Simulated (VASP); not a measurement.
As3Se:

```xyz
4
Lattice="4.5463 0.0000 0.0000 0.0000 4.5463 0.0000 0.0000 0.0000 4.5463" Properties=species:S:1:pos:R:3 pbc="T T T"
As    0.0000    2.2731    2.2731
As    2.2731    0.0000    2.2731
As    2.2731    2.2731    0.0000
Se    0.0000    0.0000    0.0000
```

The cell was generated, and may not be a known phase.

| Item | Value |
| --- | --- |
| Program | VASP 6.6.1 |
| Task | relaxation of cell and atoms |
| Functional | PBE |
| Potentials or basis | VASP PAW PBE potentials, release 64 (As, Se) |
| Cutoff | 500 eV |
| k mesh | 4 × 4 × 4 |
| Occupations | gaussian, width 0.2 eV |
| Spin | no spin polarisation |

At the start: pressure -9.0 GPa; volume 23.49 Å³/atom.

Problem. How do energy, volume and symmetry change on relaxing?

Solution. Over 3 steps the energy falls by 121.8 meV/atom and the volume is 19.68 Å³/atom (-16.2 %); space group Pm-3m (No. 221, to 0.1 Å) before and after.

The path:
```tsv
step	energy change (eV)	largest force (eV/Å)	pressure (GPa)	volume (Å³)
1	0.0000	0.0000	-8.96	93.96
2	-0.4802	0.0000	1.48	77.21
3	-0.4872	0.0000	0.01	78.74
```

Final structure:
```
CELL_PARAMETERS angstrom
4.28612 0.00000 0.00000
0.00000 4.28612 0.00000
0.00000 0.00000 4.28612
ATOMIC_POSITIONS crystal
As 0.00000 0.50000 0.50000
As 0.50000 0.00000 0.50000
As 0.50000 0.50000 0.00000
Se 0.00000 0.00000 0.00000
```

Caveat: the volume moved by over 15 % at a fixed basis, so the end points are rough; an odd number of electrons without spin polarisation forces a metal; a magnetic or distorted state may lie lower.

Cost: the PBE cell relaxation behind this (4 atoms in its input) took 43 s of wall time on one MPI rank of Intel Xeon 8481C. Launch command: `mpirun -np 1 vasp_std > vasp.out`. The host was shared with other jobs, which can slow a run.
